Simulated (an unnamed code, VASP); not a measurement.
## B2Ru3 in VASP and in the unnamed code

```
B Ru
1.0
     3.96923    0.00000    0.00000
     0.00000    3.96923    0.00000
     0.00000    0.00000    3.96923
B Ru
2 3
Direct
  0.50000 0.50000 0.50000
  0.00000 0.00000 0.00000
  0.50000 0.00000 0.00000
  0.00000 0.50000 0.00000
  0.00000 0.00000 0.50000
```

Alike in both runs: functional PBE; k mesh 4 × 4 × 4; occupations gaussian, width 0.2 eV; no spin polarisation.

The unnamed code relaxed the structure, and its values are those at the end. VASP's run is a single point on that final structure, the one shown.

|  | VASP | unnamed code |
| --- | --- | --- |
| version | VASP 6.6.1 | unnamed code |
| potentials or method | VASP PAW PBE potentials, release 64 (B, Ru_pv) | scalar-relativistic, plane waves, PAW |
| plane-wave cutoff (eV) | 500 | 420 |
| valence electrons in the cell | 48 | 54 |

|  | VASP | unnamed code | unnamed code less VASP |
| --- | --- | --- | --- |
| gap on the k mesh at the Fermi level (eV) | none | none | - |
| pressure (GPa) | -0.5 | -0.5 | -0.08 |

A gap of «none» marks a metal or a gap that the smearing closes. VASP's potentials hold 48 valence electrons a cell and the unnamed code's 54, so a difference there can come from the potentials and not from the codes.

The k mesh is coarse, so the values compare programs but aren't converged.

Time and hardware:

- unnamed code: 4.3 s of wall time on 1 thread of an Intel Xeon Platinum 8259CL (Skylake/Cascade Lake), started by `dft run input.yaml --threads 1 --pin off --max-ram 2560MiB --backend cpu --events-out ev --progress --plain --runs-dir out`.

Each time is that of a single run on a host shared with other jobs, which can slow it. The unnamed code's time covers its whole relaxation, of 3 steps. The unnamed code was a development build. These times show the scale of the cost.
